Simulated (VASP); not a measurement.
Runs of VASP 6.6.1 on NbH. The structure is that of space group P-6m2 (No. 187), or close to it. The cells are those of the table. The cell was generated, and may not be a known phase.

| task | cell | k mesh | cutoff (eV) | gap on the mesh (eV) | pressure (GPa) | relaxed volume (Å³/atom) |
| --- | --- | --- | --- | --- | --- | --- |
| relaxation of cell and atoms | relaxed from a = 2.944, b = 2.944, c = 2.839 Å, angles 90.0, 90.0, 120.0°, 2 atoms | 6 × 6 × 6 | 600 | none | -0.5 | (a) |
| single point | a = 2.970, b = 2.970, c = 2.737 Å, angles 90.0, 90.0, 120.0°, 2 atoms | 6 × 6 × 6 | 520 | none | -0.4 | - |
| single point | a = 2.970, b = 2.970, c = 2.748 Å, angles 90.0, 90.0, 120.0°, 2 atoms | 24 × 24 × 20 | 520 | none | -0.4 | - |
| relaxation of cell and atoms | relaxed from a = 2.970, b = 2.970, c = 2.737 Å, angles 90.0, 90.0, 120.0°, 2 atoms | 24 × 24 × 20 | 600 | none | 0.0 | 10.48 |

Alike in all rows: level PBE; potentials or basis VASP PAW PBE potentials, release 64 (Nb_sv, H); no spin polarisation; smearing gaussian 0.1 eV.

Problem. Fill in the values left out.

Solution. (a) 10.47.

Caveats: some runs use coarse meshes.

A k mesh can miss the band edges, and the runs leave out spin-orbit coupling on Nb.

A gap of «none» marks levels without a gap at the run's occupations.

Wall times with 2 atoms in the input: PBE single point (2 runs), 3.8 to 56 s each; PBE cell relaxation (2 runs), 10 s to 2.2 min each. They ran on one MPI rank of Intel Xeon 6975P-C (Granite Rapids). Launch command: `mpirun -np 1 vasp_std > vasp.out`. Each time covers all that its run computed. The hosts were shared with other jobs.
